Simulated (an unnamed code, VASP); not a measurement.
## Two plane-wave programs on HfNbF3

```
Hf Nb F
1.0
     2.95201    0.00000    0.00000
     0.00000    3.77080    3.33858
     0.00000   -3.77080    3.33858
Hf Nb F
1 1 3
Direct
  0.50000 0.27459 0.27459
  0.00000 0.91604 0.91604
  0.50000 0.62575 0.05047
  0.50000 0.05047 0.62575
  0.00000 0.52616 0.52616
```

Change from the starting cell: species swapped into the ZrPbO3 type (Amm2, No. 38).

Alike in both runs: functional PBE; k mesh 12 × 8 × 8; occupations gaussian, width 0.02 eV; no spin polarisation.

The unnamed code relaxed the structure, and its values are those at the end. VASP's run is a single point on that final structure, the one shown.

```csv
,VASP,unnamed code
version,VASP 6.6.1,unnamed code
potentials or method,"VASP PAW PBE potentials, release 64 (Hf_pv, Nb_sv, F), cutoff 520 eV","scalar-relativistic, plane waves, PAW"
valence electrons in the cell,44,60
```

```csv
,VASP,unnamed code,unnamed code less VASP
gap on the k mesh at the Fermi level (eV),0.35,0.35,0.000
least direct gap on the mesh (eV),0.44,0.44,0.000
pressure (GPa),-1.1,0.0,+1.08
rms of the force components (eV/Å),0.059,0.003,-0.0566
```

With one functional, cell and mesh, what is left measures potentials, basis and numerics. VASP's potentials hold 44 valence electrons a cell and the unnamed code's 60, so a difference there can come from the potentials and not from the codes.

Neither program's run includes spin-orbit coupling.

Run times:

|  | unnamed code | VASP |
| --- | --- | --- |
| wall time | 7.6 min | not given |
| run on | 1 thread | 1 core |
| processor | Intel Xeon at 2.5 GHz (Skylake/Cascade Lake) | Intel Xeon Platinum 8259CL (Skylake/Cascade Lake) |
| launch command | `dft run input.yaml --threads 1 --pin off --max-ram 2560MiB --backend cpu --events-out ev --progress --plain --runs-dir out` | `mpirun -np 1 vasp_std > vasp.out` |

Each time is that of a single run on a host shared with other jobs, which can slow it. The unnamed code's time covers its whole relaxation, of 6 steps. The unnamed code was a development build.
